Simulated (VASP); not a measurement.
# Ti7AlO15 (a cell with a defect) in VASP: notebook

Aim: see how the results for Ti7AlO15 (a cell with a defect) move with the level of theory and the settings. Levels: PBE, LDA. Tasks: single point.

Everything below comes from runs of VASP 6.6.1. Logs are shortened: lines on timing, memory, paths and dates and some standing lists are left out, and cuts for length are marked.

**1. The cell of the first run**

The cell holds a defect, 23 atoms: a = 6.567 Å, b = 6.567 Å, c = 5.927 Å, α = 90.00°, β = 90.00°, γ = 90.00°.

**2. Single point, PBE**

The input, INCAR:

```
PREC     = Accurate       # precision mode
ENCUT    = 520            # plane-wave cutoff, eV
EDIFF    = 1E-6           # SCF threshold, eV
ISMEAR   = -1             # smearing method
SIGMA    = 0.01           # smearing width, eV
LREAL    = False          # projectors in reciprocal space
LASPH    = True           # aspherical terms in the spheres
NELM     = 120            # most SCF steps
ALGO     = Normal         # electronic algorithm
ISIF     = 2              # what is computed and relaxed
LWAVE    = False          # write WAVECAR
LCHARG   = False          # write CHGCAR
GGA      = PE             # functional
NBANDS   = 106            # bands
NELECT   = 176.0        
GGA_COMPAT= False
```

The input, KPOINTS:

```
Automatic mesh
0
Gamma
  1 1 1
  0.25 0.25 0.25
```

The input, POSCAR:

```
Ti7AlO15
1.0
    4.6435389800      4.6435389800      0.0000000000
   -4.6435389800      4.6435389800      0.0000000000
    0.0000000000      0.0000000000      5.9273749100
Ti Al O
7 1 15
Direct
    0.0096364002      0.5127145503      0.0219981024
    0.5039493606      0.0526349625      0.0040247159
    0.0090681913      0.0066517155      0.2570436362
   -0.0155783122      0.5131410569      0.5158005097
    0.5073946854     -0.0360750713      0.5029470964
    0.0074604736      0.0068594234      0.7597332830
    0.4904384371      0.4701026543      0.7126596620
    0.5030487544      0.4752550823      0.2666143148
    0.2099392304      0.5069598877      0.2359476195
    0.6894782221     -0.0114593633      0.2394532186
   -0.0013692143      0.1958053984     -0.0023126595
   -0.0003900043      0.8068382792     -0.0037505642
    0.5053878109      0.3363001811      0.0033537612
    0.3092886710     -0.0014762447      0.2390027662
    0.7984803220      0.5025351375      0.2473651527
    0.1992975625      0.5017209956      0.7488952643
    0.6894691772     -0.0063326700      0.7538593505
    0.0009235413      0.1951486795      0.4991632966
    0.4988078080      0.6788715490      0.4851714365
    0.0012732745      0.8055191345      0.4959117729
    0.4984591515      0.2875385575      0.4934298985
    0.3121232548     -0.0125917970      0.7573627564
    0.7941558186      0.5095913936      0.7442770311
```

Potentials or basis: VASP PAW PBE potentials, release 64 (Ti_sv, Al, O).

On the command line:

```
$ cat potpaw_PBE.64/Ti_sv/POTCAR potpaw_PBE.64/Al/POTCAR potpaw_PBE.64/O/POTCAR > POTCAR
$ mpirun -np 1 vasp_std > vasp.out
```

OUTCAR:

```text
PREC = Accurate
   ENCUT = 520
   EDIFF = 1E-6
   ISMEAR = -1
   LREAL = False
   LASPH = True
   NELM = 120
   ISIF = 2
   GGA = PE
   NELECT = 176.0

 ion  position               nearest neighbor table
   1  0.010  0.513  0.022-   9 1.83  15 1.93  12 1.94  16 2.04  11 2.09  23 2.17
   2  0.504  0.053  0.004-  13 1.86  10 1.90  14 1.92  17 1.96  22 1.98
   3  0.009  0.007  0.257-  18 1.90  20 1.94  14 1.98  11 1.98  12 2.03  10 2.10
   4  0.984  0.513  0.516-  23 1.84  20 1.93  16 1.98  15 2.01  18 2.09   9 2.22
   5  0.507  0.964  0.503-  19 1.88  17 1.92  10 1.97  22 1.99  14 2.05  21 2.13
   6  0.007  0.007  0.760-  11 1.88  12 1.92  18 1.98  22 2.00  20 2.05  17 2.09
   7  0.490  0.470  0.713-  21 1.77  19 1.92  16 1.94  13 1.94  23 2.02   8 2.65
   8  0.503  0.475  0.267-  13 1.81  21 1.82  19 1.86   9 1.94  15 1.95   7 2.65
   9  0.210  0.507  0.236-   1 1.83   8 1.94   4 2.22
  10  0.689  0.989  0.239-   2 1.90   5 1.97   3 2.10
  11  0.999  0.196  0.998-   6 1.88   3 1.98   1 2.09
  12  1.000  0.807  0.996-   6 1.92   1 1.94   3 2.03
  13  0.505  0.336  0.003-   8 1.81   2 1.86   7 1.94
  14  0.309  0.999  0.239-   2 1.92   3 1.98   5 2.05
  15  0.798  0.503  0.247-   1 1.93   8 1.95   4 2.01
  16  0.199  0.502  0.749-   7 1.94   4 1.98   1 2.04
  17  0.689  0.994  0.754-   5 1.92   2 1.96   6 2.09
  18  0.001  0.195  0.499-   3 1.90   6 1.98   4 2.09
  19  0.499  0.679  0.485-   8 1.86   5 1.88   7 1.92
  20  0.001  0.806  0.496-   4 1.93   3 1.94   6 2.05
  21  0.498  0.288  0.493-   7 1.77   8 1.82   5 2.13
  22  0.312  0.987  0.757-   2 1.98   5 1.99   6 2.00
  23  0.794  0.510  0.744-   4 1.84   7 2.02   1 2.17

  LATTYP: Found a simple tetragonal cell.
 ALAT       =     6.5669558029
 C/A-ratio  =     0.9026061828

  Lattice vectors:

 A1 = (   4.6435389800,   4.6435389800,   0.0000000000)
 A2 = (  -4.6435389800,   4.6435389800,   0.0000000000)
 A3 = (   0.0000000000,   0.0000000000,   5.9273749100)

Analysis of symmetry for initial positions (statically):
=====================================================================
 Subroutine PRICEL returns:
 Original cell was already a primitive cell.

 Routine SETGRP: Setting up the symmetry group for a
 simple tetragonal supercell.

 Subroutine GETGRP returns: Found  1 space group operations
 (whereof  1 operations were pure point group operations)
 out of a pool of 16 trial point group operations.

The static configuration has the point symmetry C_1 .

Analysis of symmetry for dynamics (positions and initial velocities):
=====================================================================
 Subroutine PRICEL returns:
 Original cell was already a primitive cell.

 Routine SETGRP: Setting up the symmetry group for a
 simple tetragonal supercell.

 Subroutine GETGRP returns: Found  1 space group operations
 (whereof  1 operations were pure point group operations)
 out of a pool of 16 trial point group operations.

The dynamic configuration has the point symmetry C_1 .

 Subroutine INISYM returns: Found  1 space group operations
 (whereof  1 operations are pure point group operations),
 and found     1 'primitive' translations

----------------------------------------------------------------------------------------

                                     Primitive cell

  volume of cell :     255.6175

  direct lattice vectors                    reciprocal lattice vectors
     4.643538980  4.643538980  0.000000000     0.107676495  0.107676495  0.000000000
    -4.643538980  4.643538980  0.000000000    -0.107676495  0.107676495  0.000000000
     0.000000000  0.000000000  5.927374910     0.000000000  0.000000000  0.168708748

  length of vectors
     6.566955803  6.566955803  5.927374910     0.152277559  0.152277559  0.168708748

  position of ions in fractional coordinates (direct lattice)
     0.009636400  0.512714550  0.021998102
     0.503949361  0.052634963  0.004024716
     0.009068191  0.006651715  0.257043636
     0.984421688  0.513141057  0.515800510
     0.507394685  0.963924929  0.502947096
     0.007460474  0.006859423  0.759733283
[... 15 lines left out ...]
     0.312123255  0.987408203  0.757362756
     0.794155819  0.509591394  0.744277031

  ion indices of the primitive-cell ions
   primitive index   ion index
                 1           1
                 2           2
                 3           3
                 4           4
                 5           5
                 6           6
[... 15 lines left out ...]
                22          22
                23          23

----------------------------------------------------------------------------------------

 KPOINTS: Automatic mesh

Automatic generation of k-mesh.
 Grid dimensions read from file:
 generate k-points for:    1    1    1

 Generating k-lattice:

  Cartesian coordinates                     Fractional coordinates (reciprocal lattice)
     0.107676495  0.107676495  0.000000000     1.000000000  0.000000000  0.000000000
    -0.107676495  0.107676495  0.000000000     0.000000000  1.000000000  0.000000000
     0.000000000  0.000000000  0.168708748     0.000000000  0.000000000  1.000000000

  Length of vectors
     0.152277559  0.152277559  0.168708748

  Shift w.r.t. Gamma in fractional coordinates (k-lattice)
     0.250000000  0.250000000  0.250000000

 Subroutine IBZKPT returns following result:
 ===========================================

 Found      4 irreducible k-points:

 Following reciprocal coordinates:
            Coordinates               Weight
  0.250000  0.250000  0.250000      2.000000
 -0.250000  0.250000  0.250000      2.000000
 -0.250000 -0.250000  0.250000      2.000000
  0.250000 -0.250000  0.250000      2.000000
   k-points           NKPTS =      4   k-points in BZ     NKDIM =      4   number of bands    NBANDS=    106
   number of dos      NEDOS =    301   number of ions     NIONS =     23
   total plane-waves  NPLWV = 120000
   dimension x,y,z NGX =    50 NGY =   50 NGZ =   48
   dimension x,y,z NGXF=   100 NGYF=  100 NGZF=   96
   ions per type =               7   1  15
   NGX,Y,Z   is equivalent  to a cutoff of  12.66, 12.66, 13.46 a.u.
   NGXF,Y,Z  is equivalent  to a cutoff of  25.32, 25.32, 26.93 a.u.
 SYSTEM =  unknown system
   PREC   = accura    normal or accurate (medium, high low for compatibility)
   ISTART =      0    job   : 0-new  1-cont  2-samecut
   ICHARG =      2    charge: 1-file 2-atom 10-const
   ISPIN  =      1    spin polarized calculation?
   LNONCOLLINEAR =      F non collinear calculations
   LSORBIT =      F    spin-orbit coupling
   LASPH  =      T    aspherical Exc in radial PAW
   ENCUT  =  520.0 eV  38.22 Ry    6.18 a.u.  12.21 12.21 11.02*2*pi/ulx,y,z
   NELM   =    120;   NELMIN=  2; NELMDL= -5     # of ELM steps
   EDIFF  = 0.1E-05   stopping-criterion for ELM
   LREAL  =      F    real-space projection
   EDIFFG = 0.1E-04   stopping-criterion for IOM
   NSW    =      0    number of steps for IOM
   IBRION =     -1    ionic relax: 0-MD 1-quasi-New 2-CG
   NFREE  =      0    steps in history (QN), initial steepest desc. (CG)
   ISIF   =      2    stress and relaxation
   ISYM   =      2    0-nonsym 1-usesym 2-fastsym
   POTIM  = 0.5000    time-step for ionic-motion
   TEBEG  =    0.0;   TEEND  =   0.0 temperature during run
   PSTRESS=    0.0 pullay stress
   NELECT =     176.0000    total number of electrons
   NUPDOWN=      -1.0000    fix difference up-down
   EMIN   =  10.00;   EMAX   =-10.00  energy-range for DOS
   EFERMI =   0.00;   METHOD = LEGACY
   ISMEAR =    -1;   SIGMA  =   0.01  broadening in eV -4-tet -1-fermi 0-gaus
   EFERMI_NEDOS =   21; number of points for ismear=-14 and -15
   IALGO  =     38    algorithm
   IMIX   =      4    mixing-type and parameters
     AMIX     =   0.40;   BMIX     =  1.00
     AMIX_MAG =   1.60;   BMIX_MAG =  1.00
  volume/ion in A,a.u.               =      11.11        75.00
  Fermi-wavevector in a.u.,A,eV,Ry     =   1.445602  2.731792 28.432996  2.089766
  Thomas-Fermi vector in A             =   2.563766
   LORBIT       =      0    0 simple, 1 ext, 2 COOP (PROOUT), +10 PAW based schemes
   GGA     = PE    functional components
   LHFCALC =     F    Hartree Fock is set to
   AEXX    =    0.0000 exact exchange contribution
   IVDW    =     0    specifies the selected vdW correction
   LEPSILON=     F    determine dielectric tensor
   LRPA    =     F    only Hartree local field effects (RPA)
 non-spin polarized calculation
  energy-cutoff  :      520.00
  volume of cell :      255.62
 maximum number of plane-waves:      6869
 NGX is ok and might be reduce to    50
   NGX = 25   NGY = 25   NGZ = 23

 number of electron     176.0000010 magnetization

 Free energy of the ion-electron system (eV)
  ---------------------------------------------------
  ext. energy  EPLUGINS =         0.00000000
  ---------------------------------------------------
  free energy    TOTEN  =      -207.36133144 eV

  energy without entropy =     -207.36133144  energy(sigma->0) =     -207.36133144

 E-fermi :   4.1239     XC(G=0): -10.8642

 val. band max:        3.8730922103   @ k =  -0.2500  -0.2500   0.2500
 cond. band min:       6.4502996971   @ k =  -0.2500  -0.2500   0.2500
 fundamental gap:      2.5772074869
 Fermi energy:         4.1238970247

 k-point     1 :       0.2500    0.2500    0.2500
  band No.  band energies     occupation
      1     -52.7925      2.00000
      2     -52.7382      2.00000
      3     -52.6497      2.00000
      4     -52.5280      2.00000
      5     -52.4979      2.00000
      6     -52.4894      2.00000
[... 92 lines left out ...]
     99       7.3142      0.00000
    100       7.3769      0.00000

 k-point     2 :      -0.2500    0.2500    0.2500
  band No.  band energies     occupation
      1     -52.7925      2.00000
      2     -52.7382      2.00000
      3     -52.6497      2.00000
      4     -52.5280      2.00000
      5     -52.4979      2.00000
      6     -52.4894      2.00000
[... 92 lines left out ...]
     99       7.3437      0.00000
    100       7.4195      0.00000

 k-point     3 :      -0.2500   -0.2500    0.2500
  band No.  band energies     occupation
      1     -52.7925      2.00000
      2     -52.7383      2.00000
      3     -52.6497      2.00000
      4     -52.5280      2.00000
      5     -52.4979      2.00000
      6     -52.4894      2.00000
[... 92 lines left out ...]
     99       7.3298      0.00000
    100       7.4635      0.00000

 k-point     4 :       0.2500   -0.2500    0.2500
  band No.  band energies     occupation
      1     -52.7925      2.00000
      2     -52.7383      2.00000
      3     -52.6497      2.00000
      4     -52.5280      2.00000
      5     -52.4979      2.00000
      6     -52.4894      2.00000
[... 92 lines left out ...]
     99       7.3649      0.00000
    100       7.4371      0.00000
 [bands above 100 left out]

------------------------ aborting loop because EDIFF is reached ----------------------------------------

  FORCE on cell =-STRESS in cart. coord.  units (eV):
  Direction    XX          YY          ZZ          XY          YZ          ZX
  --------------------------------------------------------------------------------------
  -------------------------------------------------------------------------------------
  Total      -12.0273088    -11.8686556     -6.5978981     -7.4494495     -0.4663227      0.4366900
  in kB      -75.3856111    -74.3911936    -41.3547690    -46.6921831     -2.9228502      2.7371163
  external PRESSURE =     -63.7105246 kB  Pullay stress =       0.0000000 kB

 VOLUME and BASIS-vectors are now :
 -----------------------------------------------------------------------------
  energy-cutoff  :      520.00
  volume of cell :      255.62
      direct lattice vectors                 reciprocal lattice vectors
     4.643538980  4.643538980  0.000000000     0.107676495  0.107676495  0.000000000
    -4.643538980  4.643538980  0.000000000    -0.107676495  0.107676495  0.000000000
     0.000000000  0.000000000  5.927374910     0.000000000  0.000000000  0.168708748

 POSITION                                       TOTAL-FORCE (eV/Angst)
 -----------------------------------------------------------------------------------
     -2.33606      2.42556      0.13039         0.059863     -0.166175     -0.057822
      2.09570      2.58452      0.02386        -0.037893      0.007888     -0.066693
      0.01122      0.07300      1.52359        -0.011802     -0.110333     -0.119290
      2.18841      6.95399      3.05734         0.126466     -0.103192     -0.124906
     -2.11992      6.83213      2.98116        -0.092515      0.033941     -0.035906
      0.00279      0.06649      4.50322         0.044357     -0.120805     -0.117422
[... 15 lines left out ...]
     -3.13571      6.03442      4.48917        -0.053913      0.046910      0.055410
      1.32139      6.05400      4.41161        -0.021976     -0.056429      0.071564
 -----------------------------------------------------------------------------------
    total drift:                               -0.000633     -0.000087     -0.000723

  FREE ENERGIE OF THE ION-ELECTRON SYSTEM (eV)
  ---------------------------------------------------
  free  energy   TOTEN  =      -207.3613314422 eV

  energy  without entropy=     -207.3613314422  energy(sigma->0) =     -207.36133144
```

It took 4.9 min on 1 thread of Intel Xeon 8481C, shared host; peak memory 0.37 GiB.

What came out:

| Item | Value |
| --- | --- |
| Free energy | -207.3613 eV |
| Largest force | 0.206 eV/Å |

Forces in eV/Å, atoms in the order of the input:
```
Ti   0.060 -0.166 -0.058
Ti  -0.038  0.008 -0.067
Ti  -0.012 -0.110 -0.119
Ti   0.126 -0.103 -0.125
Ti  -0.093  0.034 -0.036
Ti   0.044 -0.121 -0.117
Ti  -0.054  0.040  0.138
Al   0.015  0.012 -0.009
O    0.103  0.076  0.049
O    0.008  0.067  0.058
O   -0.066  0.111  0.041
O   -0.057  0.067  0.086
O   -0.030 -0.004  0.021
O    0.104 -0.070  0.056
O   -0.114  0.007  0.001
O    0.005  0.112 -0.036
O    0.149 -0.017  0.048
O   -0.086  0.089  0.030
O    0.014 -0.021 -0.074
O   -0.047  0.071  0.085
O    0.043 -0.073 -0.097
O   -0.054  0.047  0.055
O   -0.022 -0.056  0.072
```

Caveat: the cell carries a net charge on a neutralising background, which shifts energy and pressure; the cell is charged against a uniform background, so pressure and absolute levels hang on convention.

(Continued in part 2 of 2.)
